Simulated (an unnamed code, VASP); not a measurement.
## Mo in VASP and in the unnamed code

```
Mo
1.0
    -3.16044   -3.16044    3.16044
    -3.16044    3.16044   -3.16044
     3.16044   -3.16044   -3.16044
Mo
8
Direct
  0.50000 0.50000 0.50000
  0.00000 0.50000 0.50000
  0.50000 0.00000 0.50000
  0.00000 0.00000 0.50000
  0.50000 0.50000 0.00000
  0.00000 0.50000 0.00000
  0.50000 0.00000 0.00000
  0.00000 0.00000 0.00000
```

Alike in both runs: task single point; functional PBE; k mesh 14 × 14 × 14; occupations gaussian, width 0.15 eV; no spin polarisation.

|  | VASP | unnamed code |
| --- | --- | --- |
| version | VASP 6.6.1 | unnamed code |
| potentials or method | VASP PAW PBE potentials, release 64 (Mo_sv) | scalar-relativistic, plane waves, PAW |
| plane-wave cutoff (eV) | 520 | 420 |
| valence electrons in the cell | 112 | 112 |

The unnamed code gave:

```
gap on the k mesh at the Fermi level (eV) : none
pressure (GPa)                            : 0.2
```

Problem. What did VASP give for the same quantities?

Solution. gap on the k mesh at the Fermi level (eV): none; pressure (GPa): 0.7.

A gap of «none» marks a metal or a gap that the smearing closes.

How long it took:

|  | VASP | unnamed code |
| --- | --- | --- |
| wall time | not given | 23 s |
| run on | 1 core | 1 thread |
| processor | Intel Xeon 8259CL | Intel Xeon 6975P-C (Granite Rapids) |
| launch command | `mpirun -np 1 vasp_std > vasp.out` | `dft run input.yaml --threads 1 --pin off --max-ram 2560MiB --backend cpu --events-out ev --progress --plain --runs-dir out` |

Each run was timed once on a shared host, so it is rough. A time includes anything else that the run computed. The unnamed code was a development build. These times show the scale of the cost.
